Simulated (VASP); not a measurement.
A run of VASP 6.6.1 is set up as follows.

File INCAR:

```
SYSTEM = AlN
ALGO = Normal
EDIFF = 1E-6
ENCUT = 600
GGA = CA
GGA_COMPAT = .False.
ISIF = 2
ISMEAR = 0
LASPH = .True.
LCHARG = .False.
LREAL = .False.
LWAVE = .False.
NBANDS = 16
NELM = 120
PREC = Accurate
SIGMA = 0.1
```

The input KPOINTS:

```
k-points
0
Gamma
  6 6 4
  0 0 0
```

POSCAR

```
AlN
1.0
    3.1100000000      0.0000000000      0.0000000000
   -1.5550000000      2.6933390000      0.0000000000
    0.0000000000      0.0000000000      4.9800000000
Al N
2 2
Direct
    0.3333333000      0.6666667000      0.0000000000
    0.6666667000      0.3333333000      0.5000000000
    0.3333333000      0.6666667000      0.3770000000
    0.6666667000      0.3333333000      0.8770000000
```

Potentials or basis: VASP PAW LDA potentials, release 64 (Al, N).

The run is started by

```console
$ cat potpaw_LDA.64/Al/POTCAR potpaw_LDA.64/N/POTCAR > POTCAR
$ mpirun -np 1 vasp_std > vasp.out
```

**Question.** What does it give for the pressure?

**Answer.** -3.7 GPa.

**Question.** What does it give for the band gap on the k mesh?

**Answer.** 4.31 eV.

Stress tensor (GPa, compression positive):
```
-4.84  0.00  0.00
 0.00 -4.84  0.00
 0.00  0.00 -1.37
```

Caveat: the cell stands under tension.

The LDA single point behind this (4 atoms in its input) took 13 s on one MPI rank of Intel Xeon 8481C. The host was shared with other jobs, which can slow a run.
